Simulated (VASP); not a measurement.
# B (R-3m) in VASP: single point with r2SCAN

Aim: the single point of B with r2SCAN.

All numbers are computed with VASP 6.6.1; they aren't measurements. Logs are shortened: lines on timing, memory, paths and dates and some standing lists are left out, and cuts for length are marked.

## (1) The cell of the first run

The structure is trigonal, space group R-3m (No. 166). The conventional cell has a = 4.918 Å, b = 4.918 Å, c = 12.581 Å, α = 90.00°, β = 90.00°, γ = 120.00°. Within 2.2 Å of B (site symmetry m) lie 6 B at 1.68 to 1.80 Å. Within 2.4 Å of B (site symmetry m) lie 7 B at 1.78 to 2.03 Å.

## (2) Single point, r2SCAN

File POSCAR:

```
B
1.0
    5.0643220000      0.0000000000      0.0000000000
    2.6764662793      4.2992889616      0.0000000000
    2.6764662793      1.4865284407      4.0341193302
B
12
Direct
    0.0097509572      0.6546130000      0.0097509572
    0.0097509572      0.0097509572      0.6546130000
    0.6546130000      0.0097509572      0.0097509572
    0.9902490428      0.3453870000      0.9902490428
    0.3453870000      0.9902490428      0.9902490428
    0.9902490428      0.9902490428      0.3453870000
    0.2200209573      0.6323526024      0.2200209573
    0.2200209573      0.2200209573      0.6323526024
    0.6323526024      0.2200209573      0.2200209573
    0.7799790427      0.3676473976      0.7799790427
    0.3676473976      0.7799790427      0.7799790427
    0.7799790427      0.7799790427      0.3676473976
```

File INCAR.step1:

```
SYSTEM = B
ALGO = Normal
EDIFF = 1E-5
ENCUT = 550
GGA = PE
GGA_COMPAT = .FALSE.
ISMEAR = 1
LASPH = .TRUE.
LCHARG = .FALSE.
LREAL = .FALSE.
LWAVE = .TRUE.
NBANDS = 30
NELM = 120
PREC = Accurate
SIGMA = 0.1
```

File INCAR.step2:

```
SYSTEM = B
ALGO = Normal
EDIFF = 1E-6
ENCUT = 550
GGA_COMPAT = .FALSE.
ISIF = 2
ISMEAR = 1
ISTART = 1
LASPH = .TRUE.
LCHARG = .TRUE.
LELF = .TRUE.
LMIXTAU = .TRUE.
LREAL = .FALSE.
LVHAR = .TRUE.
LWAVE = .FALSE.
METAGGA = R2SCAN
NBANDS = 30
NELM = 120
PREC = Accurate
SIGMA = 0.1
```

File KPOINTS:

```
k-points
0
G
  8 8 8
  0 0 0
```

Potentials or basis: VASP PAW PBE potentials, release 64 (B).

The run is started by

```
$ cat potpaw_PBE.64/B/POTCAR > POTCAR
$ cp INCAR.step1 INCAR
$ mpirun -np 1 vasp_std > vasp.out
$ cp INCAR.step2 INCAR
$ mpirun -np 1 vasp_std > vasp.out
```

OUTCAR:

```text
SYSTEM = B
   EDIFF = 1E-6
   ENCUT = 550
   ISIF = 2
   ISMEAR = 1
   ISTART = 1
   LASPH = .TRUE.
   LREAL = .FALSE.
   METAGGA = R2SCAN
   NELM = 120
   PREC = Accurate

 ion  position               nearest neighbor table
   1  0.010  0.655  0.010-   4 1.68   3 1.75   2 1.75   7 1.80  12 1.80  11 1.80
   2  0.010  0.010  0.655-   6 1.68   3 1.75   1 1.75   8 1.80  10 1.80  11 1.80
   3  0.655  0.010  0.010-   5 1.68   2 1.75   1 1.75   9 1.80  12 1.80  10 1.80
   4  0.990  0.345  0.990-   1 1.68   5 1.75   6 1.75  10 1.80   8 1.80   9 1.80
   5  0.345  0.990  0.990-   3 1.68   6 1.75   4 1.75  11 1.80   8 1.80   7 1.80
   6  0.990  0.990  0.345-   2 1.68   5 1.75   4 1.75  12 1.80   7 1.80   9 1.80
   7  0.220  0.632  0.220-  11 1.78  12 1.78   1 1.80   6 1.80   5 1.80   9 2.03   8 2.03
   8  0.220  0.220  0.632-  11 1.78  10 1.78   2 1.80   4 1.80   5 1.80   9 2.03   7 2.03
   9  0.632  0.220  0.220-  10 1.78  12 1.78   3 1.80   4 1.80   6 1.80   8 2.03   7 2.03
  10  0.780  0.368  0.780-   9 1.78   8 1.78   4 1.80   2 1.80   3 1.80  11 2.03  12 2.03
  11  0.368  0.780  0.780-   7 1.78   8 1.78   5 1.80   1 1.80   2 1.80  12 2.03  10 2.03
  12  0.780  0.780  0.368-   9 1.78   7 1.78   6 1.80   1 1.80   3 1.80  11 2.03  10 2.03

  LATTYP: Found a trigonal (rhomboedric) cell.
 ALAT       =     5.0643220000
 COS(alpha) =     0.5284944913

  Lattice vectors:

 A1 = (   5.0643220000,   0.0000000000,   0.0000000000)
 A2 = (   2.6764662793,   4.2992889616,   0.0000000000)
 A3 = (   2.6764662793,   1.4865284407,   4.0341193302)

Analysis of symmetry for initial positions (statically):
=====================================================================
 Subroutine PRICEL returns:
 Original cell was already a primitive cell.

 Routine SETGRP: Setting up the symmetry group for a
 trigonal (rhombohedral) supercell.

 Subroutine GETGRP returns: Found 12 space group operations
 (whereof 12 operations were pure point group operations)
 out of a pool of 12 trial point group operations.

The static configuration has the point symmetry D_3d.

Analysis of symmetry for dynamics (positions and initial velocities):
=====================================================================
 Subroutine PRICEL returns:
 Original cell was already a primitive cell.

 Routine SETGRP: Setting up the symmetry group for a
 trigonal (rhombohedral) supercell.

 Subroutine GETGRP returns: Found 12 space group operations
 (whereof 12 operations were pure point group operations)
 out of a pool of 12 trial point group operations.

The dynamic configuration has the point symmetry D_3d.

 Subroutine INISYM returns: Found 12 space group operations
 (whereof 12 operations are pure point group operations),
 and found     1 'primitive' translations

----------------------------------------------------------------------------------------

                                     Primitive cell

  volume of cell :      87.8348

  direct lattice vectors                    reciprocal lattice vectors
     5.064322000  0.000000000  0.000000000     0.197459798 -0.122926022 -0.085709280
     2.676466279  4.299288962  0.000000000     0.000000000  0.232596601 -0.085709280
     2.676466279  1.486528441  4.034119330     0.000000000  0.000000000  0.247885578

  length of vectors
     5.064322000  5.064322000  5.064322000     0.247885578  0.247885578  0.247885578

  position of ions in fractional coordinates (direct lattice)
     0.009750957  0.654613000  0.009750957
     0.009750957  0.009750957  0.654613000
     0.654613000  0.009750957  0.009750957
     0.990249043  0.345387000  0.990249043
     0.345387000  0.990249043  0.990249043
     0.990249043  0.990249043  0.345387000
     0.220020957  0.632352602  0.220020957
     0.220020957  0.220020957  0.632352602
     0.632352602  0.220020957  0.220020957
     0.779979043  0.367647398  0.779979043
     0.367647398  0.779979043  0.779979043
     0.779979043  0.779979043  0.367647398

  ion indices of the primitive-cell ions
   primitive index   ion index
                 1           1
                 2           2
                 3           3
                 4           4
                 5           5
                 6           6
                 7           7
                 8           8
                 9           9
                10          10
                11          11
                12          12

----------------------------------------------------------------------------------------

 KPOINTS: k-points

Automatic generation of k-mesh.
 Grid dimensions read from file:
 generate k-points for:    8    8    8

 Generating k-lattice:

  Cartesian coordinates                     Fractional coordinates (reciprocal lattice)
     0.024682475 -0.015365753 -0.010713660     0.125000000  0.000000000 -0.000000000
     0.000000000  0.029074575 -0.010713660     0.000000000  0.125000000  0.000000000
     0.000000000  0.000000000  0.030985697     0.000000000  0.000000000  0.125000000

  Length of vectors
     0.030985697  0.030985697  0.030985697

  Shift w.r.t. Gamma in fractional coordinates (k-lattice)
     0.000000000  0.000000000  0.000000000

 Subroutine IBZKPT returns following result:
 ===========================================

 Found     65 irreducible k-points:

 Following reciprocal coordinates:
            Coordinates               Weight
  0.000000  0.000000  0.000000      1.000000
  0.125000  0.000000  0.000000      6.000000
  0.250000  0.000000  0.000000      6.000000
  0.375000 -0.000000  0.000000      6.000000
  0.500000  0.000000  0.000000      3.000000
  0.125000  0.125000  0.000000      6.000000
[... 16 lines left out ...]
  0.250000  0.125000  0.125000      6.000000
  0.375000  0.125000  0.125000      6.000000
 [... further k-points ...]
   k-points           NKPTS =     65   k-points in BZ     NKDIM =     65   number of bands    NBANDS=     30
   number of dos      NEDOS =    301   number of ions     NIONS =     12
   total plane-waves  NPLWV =  64000
   dimension x,y,z NGX =    40 NGY =   40 NGZ =   40
   dimension x,y,z NGXF=    80 NGYF=   80 NGZF=   80
   ions per type =              12
   NGX,Y,Z   is equivalent  to a cutoff of  13.13, 13.13, 13.13 a.u.
   NGXF,Y,Z  is equivalent  to a cutoff of  26.26, 26.26, 26.26 a.u.
 SYSTEM =  B
   PREC   = accura    normal or accurate (medium, high low for compatibility)
   ISTART =      1    job   : 0-new  1-cont  2-samecut
   ICHARG =      0    charge: 1-file 2-atom 10-const
   ISPIN  =      1    spin polarized calculation?
   LNONCOLLINEAR =      F non collinear calculations
   LSORBIT =      F    spin-orbit coupling
   LASPH  =      T    aspherical Exc in radial PAW
   ENCUT  =  550.0 eV  40.42 Ry    6.36 a.u.   9.68  9.68  9.68*2*pi/ulx,y,z
   NELM   =    120;   NELMIN=  2; NELMDL=  0     # of ELM steps
   EDIFF  = 0.1E-05   stopping-criterion for ELM
   LREAL  =      F    real-space projection
   EDIFFG = 0.1E-04   stopping-criterion for IOM
   NSW    =      0    number of steps for IOM
   IBRION =     -1    ionic relax: 0-MD 1-quasi-New 2-CG
   NFREE  =      0    steps in history (QN), initial steepest desc. (CG)
   ISIF   =      2    stress and relaxation
   ISYM   =      2    0-nonsym 1-usesym 2-fastsym
   POTIM  = 0.5000    time-step for ionic-motion
   TEBEG  =    0.0;   TEEND  =   0.0 temperature during run
   PSTRESS=    0.0 pullay stress
   NELECT =      36.0000    total number of electrons
   NUPDOWN=      -1.0000    fix difference up-down
   EMIN   =  10.00;   EMAX   =-10.00  energy-range for DOS
   EFERMI =   0.00;   METHOD = LEGACY
   ISMEAR =     1;   SIGMA  =   0.10  broadening in eV -4-tet -1-fermi 0-gaus
   EFERMI_NEDOS =   21; number of points for ismear=-14 and -15
   IALGO  =     38    algorithm
   IMIX   =      4    mixing-type and parameters
     AMIX     =   0.40;   BMIX     =  1.00
     AMIX_MAG =   1.60;   BMIX_MAG =  1.00
  volume/ion in A,a.u.               =       7.32        49.39
  Fermi-wavevector in a.u.,A,eV,Ry     =   1.216056  2.298012 20.120176  1.478791
  Thomas-Fermi vector in A             =   2.351422
   LORBIT       =      0    0 simple, 1 ext, 2 COOP (PROOUT), +10 PAW based schemes
   METAGGA = R2SCAN    functional components
   LHFCALC =     F    Hartree Fock is set to
   AEXX    =    0.0000 exact exchange contribution
   IVDW    =     0    specifies the selected vdW correction
   LEPSILON=     F    determine dielectric tensor
   LRPA    =     F    only Hartree local field effects (RPA)
 non-spin polarized calculation
 Methfessel and Paxton  Order N= 1 SIGMA  =   0.10
  energy-cutoff  :      550.00
  volume of cell :       87.83
 maximum number of plane-waves:      2600
   NGX = 19   NGY = 19   NGZ = 19

 number of electron      36.0000000 magnetization

 Free energy of the ion-electron system (eV)
  ---------------------------------------------------
  ext. energy  EPLUGINS =         0.00000000
  ---------------------------------------------------
  free energy    TOTEN  =       -88.12438316 eV

  energy without entropy =      -88.12442505  energy(sigma->0) =      -88.12439712

 E-fermi :   5.8162     XC(G=0): -12.2447

 val. band max:        5.7544891616   @ k =   0.5000   0.5000   0.5000
 cond. band min:       7.4191404122   @ k =   0.5000   0.5000   0.0000
 fundamental gap:      1.6646512505
 Fermi energy:         5.8161973219

 k-point     1 :       0.0000    0.0000    0.0000
  band No.  band energies     occupation
      1     -11.2817      2.00000
      2      -5.3175      2.00000
      3      -5.0450      2.00000
      4      -5.0450      2.00000
      5      -3.7102      2.00000
      6      -3.1102      2.00000
[... 22 lines left out ...]
     29      16.0332      0.00000
     30      16.6073      0.00000
[... 728 lines left out ...]
  band No.  band energies     occupation
      1     -10.7906      2.00000
      2      -7.0926      2.00000
      3      -6.0848      2.00000
      4      -5.4271      2.00000
      5      -3.7820      2.00000
      6      -2.6934      2.00000
[... 22 lines left out ...]
     29      15.2669      0.00000
     30      15.5197      0.00000

 [... further k-points ...]

------------------------ aborting loop because EDIFF is reached ----------------------------------------

  FORCE on cell =-STRESS in cart. coord.  units (eV):
  Direction    XX          YY          ZZ          XY          YZ          ZX
  --------------------------------------------------------------------------------------
  -------------------------------------------------------------------------------------
  Total       -1.6705722     -1.3441482     -1.2693249     -0.2621724     -0.1015272     -0.1827978
  in kB      -30.4725738    -24.5183388    -23.1535019     -4.7822341     -1.8519374     -3.3343781
  external PRESSURE =     -26.0481382 kB  Pullay stress =       0.0000000 kB

 VOLUME and BASIS-vectors are now :
 -----------------------------------------------------------------------------
  energy-cutoff  :      550.00
  volume of cell :       87.83
      direct lattice vectors                 reciprocal lattice vectors
     5.064322000  0.000000000  0.000000000     0.197459798 -0.122926022 -0.085709280
     2.676466279  4.299288962  0.000000000     0.000000000  0.232596601 -0.085709280
     2.676466279  1.486528441  4.034119330     0.000000000  0.000000000  0.247885578

 POSITION                                       TOTAL-FORCE (eV/Angst)
 -----------------------------------------------------------------------------------
      1.82753      2.82887      0.03934        -0.007839     -0.020235      0.002816
      1.82753      1.01502      2.64079        -0.007839     -0.004354     -0.019960
      3.36737      0.05642      0.03934        -0.021321      0.004039      0.002816
      8.58972      2.95695      3.99478         0.007839      0.020235     -0.002816
      7.04989      5.72940      3.99478         0.021321     -0.004039     -0.002816
      8.58972      4.77079      1.39333         0.007839      0.004354      0.019960
      3.39561      3.04573      0.88759         0.011343     -0.009521      0.010223
      3.39561      1.88594      2.55099         0.011343      0.006300     -0.012468
      4.38019      1.27300      0.88759        -0.002088      0.014662      0.010223
      7.02165      2.74008      3.14653        -0.011343      0.009521     -0.010223
      6.03706      4.51282      3.14653         0.002088     -0.014662     -0.010223
      7.02165      3.89987      1.48313        -0.011343     -0.006300      0.012468
 -----------------------------------------------------------------------------------
    total drift:                                0.000000     -0.000000     -0.000000

  FREE ENERGIE OF THE ION-ELECTRON SYSTEM (eV)
  ---------------------------------------------------
  free  energy   TOTEN  =       -88.1243831610 eV

  energy  without entropy=      -88.1244250486  energy(sigma->0) =      -88.12439712
```

Run time: 21 min. Hardware: 1 thread of Oxide Virtual Turin-like, shared host; peak memory 0.28 GiB.

What came out:

| Item | Value |
| --- | --- |
| Free energy | -88.1244 eV |
| Pressure | -2.6 GPa |
| Largest force | 0.022 eV/Å |
| Band gap on the k mesh | 1.66 eV (least direct gap 2.09 eV) |

Forces in eV/Å, atoms in the order of the input:
```
B   -0.008 -0.020  0.003
B   -0.008 -0.004 -0.020
B   -0.021  0.004  0.003
B    0.008  0.020 -0.003
B    0.021 -0.004 -0.003
B    0.008  0.004  0.020
B    0.011 -0.010  0.010
B    0.011  0.006 -0.012
B   -0.002  0.015  0.010
B   -0.011  0.010 -0.010
B    0.002 -0.015 -0.010
B   -0.011 -0.006  0.012
```

Caveat: the PAW data sets were made with another functional, which shifts forces and pressure a little. r2SCAN opens gaps a little over a GGA but as a rule still falls short of measured ones.
